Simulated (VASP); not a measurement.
# CoPtO2 (R-3m) in VASP: a series of runs

Runs on CoPtO2. Level: PBE. Tasks: single point, relaxation of shape and atoms at fixed volume.

Program: VASP 6.6.1. These are calculated values, not measurements. Logs are shortened: lines on timing, memory, paths and dates and some standing lists are left out, and cuts for length are marked.

## (1) The cell of the first run

The structure is trigonal, space group R-3m (No. 166). Conventional cell: a = 2.969 Å, b = 2.969 Å, c = 17.454 Å, α = 90.00°, β = 90.00°, γ = 120.00°. Co (site symmetry -3m) has 6 O at 1.95 Å within 2.6 Å. Within 2.6 Å of Pt (site symmetry -3m) lie 2 O at 1.98 Å. O (site symmetry 3m) has 3 Co at 1.95 Å and 1 Pt at 1.98 Å and 3 O at 2.53 Å within 2.6 Å.

## (2) Single point, PBE (biaxial strain in the a-b plane: +4.0 %)

INCAR

```
SYSTEM = CoPtO2
  ALGO = Normal
  EDIFF = 1E-6
  ENCUT = 520
  GGA = PE
  ISIF = 2
  ISMEAR = 0
  LASPH = .True.
  LCHARG = .False.
  LREAL = .False.
  LWAVE = .False.
  NBANDS = 58
  NELM = 60
  PREC = Accurate
  SIGMA = 0.1
```

KPOINTS

```
k-points
0
Gamma
  12 12 2
  0 0 0
```

POSCAR

```
CoPtO2
1.0
    2.9689815535      0.0000000000      0.0000000000
   -1.4844907768      2.5712134487      0.0000000000
    0.0000000000      0.0000000000     17.4540559157
Co Pt O
3 3 6
Direct
    0.6666666667      0.3333333333      0.8333333333
    0.3333333333      0.6666666667      0.1666666667
    0.0000000000      0.0000000000      0.5000000000
    0.0000000000      0.0000000000      0.0000000000
    0.6666666667      0.3333333333      0.3333333333
    0.3333333333      0.6666666667      0.6666666667
    0.0000000000      0.0000000000      0.8868205799
    0.3333333333      0.6666666667      0.7798460868
    0.6666666667      0.3333333333      0.2201539132
    0.0000000000      0.0000000000      0.1131794201
    0.3333333333      0.6666666667      0.5534872465
    0.6666666667      0.3333333333      0.4465127535
```

Potentials or basis: VASP PAW PBE potentials, release 64 (Co, Pt, O).

Started as:

```console
$ cat potpaw_PBE.64/Co/POTCAR potpaw_PBE.64/Pt/POTCAR potpaw_PBE.64/O/POTCAR > POTCAR
$ mpirun -np 1 vasp_std > vasp.out
```

OUTCAR:

```text
SYSTEM = CoPtO2
   EDIFF = 1E-6
   ENCUT = 520
   GGA = PE
   ISIF = 2
   ISMEAR = 0
   LASPH = .True.
   LREAL = .False.
   NELM = 60
   PREC = Accurate

 ion  position               nearest neighbor table
   1  0.667  0.333  0.833-   8 1.95   8 1.95   8 1.95   7 1.95   7 1.95   7 1.95
   2  0.333  0.667  0.167-   9 1.95   9 1.95   9 1.95  10 1.95  10 1.95  10 1.95
   3  0.000  0.000  0.500-  11 1.95  12 1.95  12 1.95  11 1.95  12 1.95  11 1.95
   4  0.000  0.000  0.000-   7 1.98  10 1.98
   5  0.667  0.333  0.333-   9 1.98  12 1.98
   6  0.333  0.667  0.667-   8 1.98  11 1.98
   7  0.000  0.000  0.887-   1 1.95   1 1.95   1 1.95   4 1.98
   8  0.333  0.667  0.780-   1 1.95   1 1.95   1 1.95   6 1.98
   9  0.667  0.333  0.220-   2 1.95   2 1.95   2 1.95   5 1.98
  10  0.000  0.000  0.113-   2 1.95   2 1.95   2 1.95   4 1.98
  11  0.333  0.667  0.553-   3 1.95   3 1.95   3 1.95   6 1.98
  12  0.667  0.333  0.447-   3 1.95   3 1.95   3 1.95   5 1.98

  LATTYP: Found a hexagonal cell.
 ALAT       =     2.9689815535
 C/A-ratio  =     5.8788024113

  Lattice vectors:

 A1 = (   2.9689815535,   0.0000000000,   0.0000000000)
 A2 = (  -1.4844907768,   2.5712134487,   0.0000000000)
 A3 = (   0.0000000000,   0.0000000000,  17.4540559157)

Analysis of symmetry for initial positions (statically):
=====================================================================
 Subroutine PRICEL returns following result:

  LATTYP: Found a trigonal (rhomboedric) cell.
 ALAT       =     6.0652802668
 COS(alpha) =     0.8801927069

  Lattice vectors:

 A1 = (   1.4844907771,  -0.8570711497,  -5.8180186397)
 A2 = (  -1.4844907773,  -0.8570711492,  -5.8180186362)
 A3 = (   0.0000000003,   1.7141422990,  -5.8180186397)

   3 primitive cells build up your supercell.

 Routine SETGRP: Setting up the symmetry group for a
 hexagonal supercell.

 Subroutine GETGRP returns: Found 12 space group operations
 (whereof 12 operations were pure point group operations)
 out of a pool of 24 trial point group operations.

The static configuration has the point symmetry D_3d.

Analysis of symmetry for dynamics (positions and initial velocities):
=====================================================================
 Subroutine PRICEL returns following result:

  LATTYP: Found a trigonal (rhomboedric) cell.
 ALAT       =     6.0652802668
 COS(alpha) =     0.8801927069

  Lattice vectors:

 A1 = (   1.4844907771,  -0.8570711497,  -5.8180186397)
 A2 = (  -1.4844907773,  -0.8570711492,  -5.8180186362)
 A3 = (   0.0000000003,   1.7141422990,  -5.8180186397)

   3 primitive cells build up your supercell.

 Routine SETGRP: Setting up the symmetry group for a
 hexagonal supercell.

 Subroutine GETGRP returns: Found 12 space group operations
 (whereof 12 operations were pure point group operations)
 out of a pool of 24 trial point group operations.

The dynamic configuration has the point symmetry D_3d.

 Subroutine INISYM returns: Found 12 space group operations
 (whereof 12 operations are pure point group operations),
 and found     3 'primitive' translations

----------------------------------------------------------------------------------------

                                     Primitive cell

  volume of cell :      44.4141

  direct lattice vectors                    reciprocal lattice vectors
     1.484490777 -0.857071150 -5.818018640     0.336815834 -0.194460713 -0.057293274
    -1.484490777 -0.857071149 -5.818018636    -0.336815835 -0.194460713 -0.057293274
     0.000000000  1.714142299 -5.818018640    -0.000000000  0.388921426 -0.057293274

  length of vectors
     6.065280267  6.065280263  6.065280267     0.393118804  0.393118805  0.393118805

  position of ions in fractional coordinates (direct lattice)
     0.500000000  0.500000000  0.500000000
     0.000000000  0.000000000  0.000000000
     0.113179420  0.113179420  0.113179420
     0.886820580  0.886820580  0.886820580

  ion indices of the primitive-cell ions
   primitive index   ion index
                 1           1
                 2           4
                 3           9
                 4          12

----------------------------------------------------------------------------------------

 KPOINTS: k-points

Automatic generation of k-mesh.
 Grid dimensions read from file:
 generate k-points for:   12   12    2

 Generating k-lattice:

  Cartesian coordinates                     Fractional coordinates (reciprocal lattice)
     0.028067986  0.016205059  0.000000000     0.083333333  0.000000000  0.000000000
     0.000000000  0.032410119  0.000000000     0.000000000  0.083333333  0.000000000
     0.000000000  0.000000000  0.028646637     0.000000000  0.000000000  0.500000000

  Length of vectors
     0.032410119  0.032410119  0.028646637

  Shift w.r.t. Gamma in fractional coordinates (k-lattice)
     0.000000000  0.000000000  0.000000000

 Subroutine IBZKPT returns following result:
 ===========================================

 Found     38 irreducible k-points:

 Following reciprocal coordinates:
            Coordinates               Weight
  0.000000  0.000000  0.000000      1.000000
  0.083333 -0.000000  0.000000      6.000000
  0.166667 -0.000000  0.000000      6.000000
  0.250000  0.000000  0.000000      6.000000
  0.333333  0.000000  0.000000      6.000000
  0.416667  0.000000  0.000000      6.000000
[... 16 lines left out ...]
  0.250000  0.000000  0.500000      6.000000
  0.333333  0.000000  0.500000      6.000000
 [... further k-points ...]
   k-points           NKPTS =     38   k-points in BZ     NKDIM =     38   number of bands    NBANDS=     58
   number of dos      NEDOS =    301   number of ions     NIONS =     12
   total plane-waves  NPLWV =  80640
   dimension x,y,z NGX =    24 NGY =   24 NGZ =  140
   dimension x,y,z NGXF=    48 NGYF=   48 NGZF=  280
   ions per type =               3   3   6
   NGX,Y,Z   is equivalent  to a cutoff of  13.44, 13.44, 13.33 a.u.
   NGXF,Y,Z  is equivalent  to a cutoff of  26.88, 26.88, 26.67 a.u.
 SYSTEM =  CoPtO2
   PREC   = accura    normal or accurate (medium, high low for compatibility)
   ISTART =      0    job   : 0-new  1-cont  2-samecut
   ICHARG =      2    charge: 1-file 2-atom 10-const
   ISPIN  =      1    spin polarized calculation?
   LNONCOLLINEAR =      F non collinear calculations
   LSORBIT =      F    spin-orbit coupling
   LASPH  =      T    aspherical Exc in radial PAW
   ENCUT  =  520.0 eV  38.22 Ry    6.18 a.u.   5.52  5.52 32.45*2*pi/ulx,y,z
   NELM   =     60;   NELMIN=  2; NELMDL= -5     # of ELM steps
   EDIFF  = 0.1E-05   stopping-criterion for ELM
   LREAL  =      F    real-space projection
   EDIFFG = 0.1E-04   stopping-criterion for IOM
   NSW    =      0    number of steps for IOM
   IBRION =     -1    ionic relax: 0-MD 1-quasi-New 2-CG
   NFREE  =      0    steps in history (QN), initial steepest desc. (CG)
   ISIF   =      2    stress and relaxation
   ISYM   =      2    0-nonsym 1-usesym 2-fastsym
   POTIM  = 0.5000    time-step for ionic-motion
   TEBEG  =    0.0;   TEEND  =   0.0 temperature during run
   PSTRESS=    0.0 pullay stress
   NELECT =      93.0000    total number of electrons
   NUPDOWN=      -1.0000    fix difference up-down
   EMIN   =  10.00;   EMAX   =-10.00  energy-range for DOS
   EFERMI =   0.00;   METHOD = LEGACY
   ISMEAR =     0;   SIGMA  =   0.10  broadening in eV -4-tet -1-fermi 0-gaus
   EFERMI_NEDOS =   21; number of points for ismear=-14 and -15
   IALGO  =     38    algorithm
   IMIX   =      4    mixing-type and parameters
     AMIX     =   0.40;   BMIX     =  1.00
     AMIX_MAG =   1.60;   BMIX_MAG =  1.00
  volume/ion in A,a.u.               =      11.10        74.93
  Fermi-wavevector in a.u.,A,eV,Ry     =   1.452185  2.744231 28.692510  2.108840
  Thomas-Fermi vector in A             =   2.569596
   LORBIT       =      0    0 simple, 1 ext, 2 COOP (PROOUT), +10 PAW based schemes
   GGA     = PE    functional components
   LHFCALC =     F    Hartree Fock is set to
   AEXX    =    0.0000 exact exchange contribution
   IVDW    =     0    specifies the selected vdW correction
   LEPSILON=     F    determine dielectric tensor
   LRPA    =     F    only Hartree local field effects (RPA)
 non-spin polarized calculation
 Gauss-broadening in eV      SIGMA  =   0.10
  energy-cutoff  :      520.00
  volume of cell :      133.24
 maximum number of plane-waves:      3677
 NGX is ok and might be reduce to    24
   NGX = 11   NGY = 11   NGZ = 65

 number of electron      93.0000004 magnetization

 Free energy of the ion-electron system (eV)
  ---------------------------------------------------
  ext. energy  EPLUGINS =         0.00000000
  ---------------------------------------------------
  free energy    TOTEN  =       -78.80899018 eV

  energy without entropy =      -78.78116627  energy(sigma->0) =      -78.79507822

 E-fermi :   7.5497     XC(G=0): -12.2060

 val. band max:        7.5374988144   @ k =   0.3333   0.0833   0.5000
 cond. band min:       7.5689800343   @ k =   0.4167   0.0000   0.0000
 fundamental gap:      0.0314812199
 Fermi energy:         7.5496940480

 k-point     1 :       0.0000    0.0000    0.0000
  band No.  band energies     occupation
      1     -13.4494      2.00000
      2     -13.2535      2.00000
      3     -13.2535      2.00000
      4     -11.8902      2.00000
      5     -11.8902      2.00000
      6     -11.5786      2.00000
[... 50 lines left out ...]
     57      11.2222      0.00000
     58      12.7879      0.00000

 k-point     2 :       0.0833   -0.0000    0.0000
  band No.  band energies     occupation
      1     -13.3859      2.00000
      2     -13.1899      2.00000
      3     -13.1895      2.00000
      4     -11.8848      2.00000
      5     -11.8843      2.00000
      6     -11.5775      2.00000
[... 50 lines left out ...]
     57      11.4046      0.00000
     58      12.9910      0.00000

 k-point     3 :       0.1667   -0.0000    0.0000
  band No.  band energies     occupation
      1     -13.2070      2.00000
      2     -13.0110      2.00000
      3     -13.0082      2.00000
      4     -11.8732      2.00000
      5     -11.8694      2.00000
      6     -11.5769      2.00000
[... 1216 lines left out ...]
      3     -12.6480      2.00000
      4     -11.9833      2.00000
      5     -11.6720      2.00000
      6     -11.6627      2.00000
[... 50 lines left out ...]
     57      12.0473      0.00000
     58      14.5050      0.00000

 k-point    24 :       0.3333    0.0000    0.5000
  band No.  band energies     occupation
      1     -12.6032      2.00000
      2     -12.5902      2.00000
      3     -12.3415      2.00000
      4     -11.9926      2.00000
      5     -11.6932      2.00000
      6     -11.6771      2.00000
[... 50 lines left out ...]
     57      11.7861      0.00000
     58      15.6515      0.00000

 [... further k-points ...]

------------------------ aborting loop because EDIFF is reached ----------------------------------------

  FORCE on cell =-STRESS in cart. coord.  units (eV):
  Direction    XX          YY          ZZ          XY          YZ          ZX
  --------------------------------------------------------------------------------------
  -------------------------------------------------------------------------------------
  Total      -11.0514143    -11.0514143      4.9860506      0.0000000      0.0000000      0.0000000
  in kB     -132.8882090   -132.8882090     59.9549812      0.0000000      0.0000000      0.0000000
  external PRESSURE =     -68.6071456 kB  Pullay stress =       0.0000000 kB

 VOLUME and BASIS-vectors are now :
 -----------------------------------------------------------------------------
  energy-cutoff  :      520.00
  volume of cell :      133.24
      direct lattice vectors                 reciprocal lattice vectors
     2.968981553  0.000000000  0.000000000     0.336815835  0.194460713  0.000000000
    -1.484490777  2.571213449  0.000000000     0.000000000  0.388921426  0.000000000
     0.000000000  0.000000000 17.454055916     0.000000000  0.000000000  0.057293274

 POSITION                                       TOTAL-FORCE (eV/Angst)
 -----------------------------------------------------------------------------------
      1.48449      0.85707     14.54505        -0.000000     -0.000000      0.000000
     -0.00000      1.71414      2.90901        -0.000000     -0.000000      0.000000
      0.00000      0.00000      8.72703        -0.000000     -0.000000      0.000000
      0.00000      0.00000      0.00000        -0.000000     -0.000000      0.000000
      1.48449      0.85707      5.81802        -0.000000     -0.000000      0.000000
     -0.00000      1.71414     11.63604         0.000000     -0.000000      0.000000
      0.00000      0.00000     15.47862         0.000000     -0.000000     -0.465961
     -0.00000      1.71414     13.61148         0.000000      0.000000      0.465961
      1.48449      0.85707      3.84258         0.000000     -0.000000     -0.465961
      0.00000      0.00000      1.97544        -0.000000      0.000000      0.465961
     -0.00000      1.71414      9.66060         0.000000      0.000000     -0.465961
      1.48449      0.85707      7.79346         0.000000     -0.000000      0.465961
 -----------------------------------------------------------------------------------
    total drift:                               -0.000000      0.000000      0.000000

  FREE ENERGIE OF THE ION-ELECTRON SYSTEM (eV)
  ---------------------------------------------------
  free  energy   TOTEN  =       -78.8089901823 eV

  energy  without entropy=      -78.7811662653  energy(sigma->0) =      -78.79507822
```

Wall time 4 min (1 thread of Intel Xeon 6975P-C (Granite Rapids), shared host); peak memory 0.42 GiB.

What came out:

```
Free energy            : -78.8090 eV
Pressure               : -6.9 GPa
Largest force          : 0.466 eV/Å
Band gap on the k mesh : zero (an odd number of electrons rules out a gap without spin polarisation)
```

Forces in eV/Å, atoms in the order of the input:
```
Co   0.000  0.000  0.000
Co   0.000  0.000  0.000
Co   0.000  0.000  0.000
Pt   0.000  0.000  0.000
Pt   0.000  0.000  0.000
Pt   0.000  0.000  0.000
O    0.000  0.000 -0.466
O    0.000  0.000  0.466
O    0.000  0.000 -0.466
O    0.000  0.000  0.466
O    0.000  0.000 -0.466
O    0.000  0.000  0.466
```

Caveat: the cell differs from its parent crystal (biaxial strain in the a-b plane: +4.0 %); the stress differs along the axes, from -13 to 6 GPa; spin-orbit coupling is left out, which moves the levels of the heavy elements; an odd number of electrons without spin polarisation forces a metal; a magnetic or distorted state may lie lower; the run has no spin polarisation; semilocal functionals often make such compounds metallic where correlation or magnetic order opens a gap, which also shifts bond lengths.

## (3) Single point, PBE (biaxial strain in the a-b plane: +4.0 %, then relaxed in part)

INCAR

```
SYSTEM = CoPtO2
PREC = Accurate
ENCUT = 520
EDIFF = 1E-7
ISMEAR = 0
SIGMA = 0.1
LREAL = .False.
LASPH = .True.
NELM = 60
ALGO = Normal
ISIF = 2
LWAVE = .False.
LCHARG = .False.
GGA = PE
NBANDS = 58
```

KPOINTS

```
Automatic mesh
0
Gamma
  12 12 2
  0 0 0
```

POSCAR

```
CoPtO2
1.0
    2.9689815535      0.0000000000      0.0000000000
   -1.4844907768      2.5712134487      0.0000000000
    0.0000000000      0.0000000000     17.5661446999
Co Pt O
3 3 6
Direct
    0.6666666667      0.3333333333      0.8333333333
    0.3333333333      0.6666666667      0.1666666667
    0.0000000000      0.0000000000      0.5000000000
    0.0000000000      0.0000000000      0.0000000000
    0.6666666667      0.3333333333      0.3333333333
    0.3333333333      0.6666666667      0.6666666667
    0.0000000000      0.0000000000      0.8860600989
    0.3333333333      0.6666666667      0.7806065678
    0.6666666667      0.3333333333      0.2193934322
    0.0000000000      0.0000000000      0.1139399011
    0.3333333333      0.6666666667      0.5527267655
    0.6666666667      0.3333333333      0.4472732345
```

Potentials or basis: VASP PAW PBE potentials, release 64 (Co, Pt, O).

Started as:

```console
$ cat potpaw_PBE.64/Co/POTCAR potpaw_PBE.64/Pt/POTCAR potpaw_PBE.64/O/POTCAR > POTCAR
$ mpirun -np 1 vasp_std > vasp.out
```

It took 5.3 min on 1 thread of Intel Xeon 6975P-C (Granite Rapids), shared host; peak memory 0.41 GiB.

The run converged. Its results:

| Quantity | Value |
| --- | --- |
| Free energy | -78.8448 eV |
| Pressure | -8.8 GPa |
| Largest force | 0.008 eV/Å |
| Band gap on the k mesh | zero (an odd number of electrons rules out a gap without spin polarisation) |

Forces in eV/Å, atoms in the order of the input:
```
Co   0.000  0.000  0.000
Co   0.000  0.000  0.000
Co   0.000  0.000  0.000
Pt   0.000  0.000  0.000
Pt   0.000  0.000  0.000
Pt   0.000  0.000  0.000
O    0.000  0.000  0.008
O    0.000  0.000 -0.008
O    0.000  0.000  0.008
O    0.000  0.000 -0.008
O    0.000  0.000  0.008
O    0.000  0.000 -0.008
```

Stress tensor (GPa, compression positive):
```
-13.37   0.00   0.00
  0.00 -13.37   0.00
  0.00   0.00   0.45
```

Levels at points of the mesh, in eV from the Fermi level:
```
           k point  band 45  band 46  band 47  band 48  band 49  band 50  band 51  band 52
(0.00, 0.00, 0.00)    -0.90    -0.90    -0.72    -0.72     1.50     1.50     1.50     1.50
(0.50, 0.00, 0.00)    -0.27     0.06     0.46     0.46     1.35     1.35     1.43     1.43
(0.00, 0.00, 0.50)    -0.93    -0.67    -0.67    -0.66     1.37     1.37     1.71     1.71
(0.50, 0.00, 0.50)    -0.27     0.16     0.16     0.74     1.17     1.23     1.56     1.56
```

Caveat: the cell differs from its parent crystal (biaxial strain in the a-b plane: +4.0 %, then relaxed in part); the stress differs along the axes, from -13 to 0 GPa; spin-orbit coupling is left out, which moves the levels of the heavy elements; an odd number of electrons without spin polarisation forces a metal; a magnetic or distorted state may lie lower; the run has no spin polarisation; semilocal functionals often make such compounds metallic where correlation or magnetic order opens a gap, which also shifts bond lengths. Spin polarisation is off, so any magnetic state and its effect on volume and gap are missing.

(Part 1 of 2 ends here.)

The gap in the log of VASP goes by the Fermi energy; the results here count the filled bands.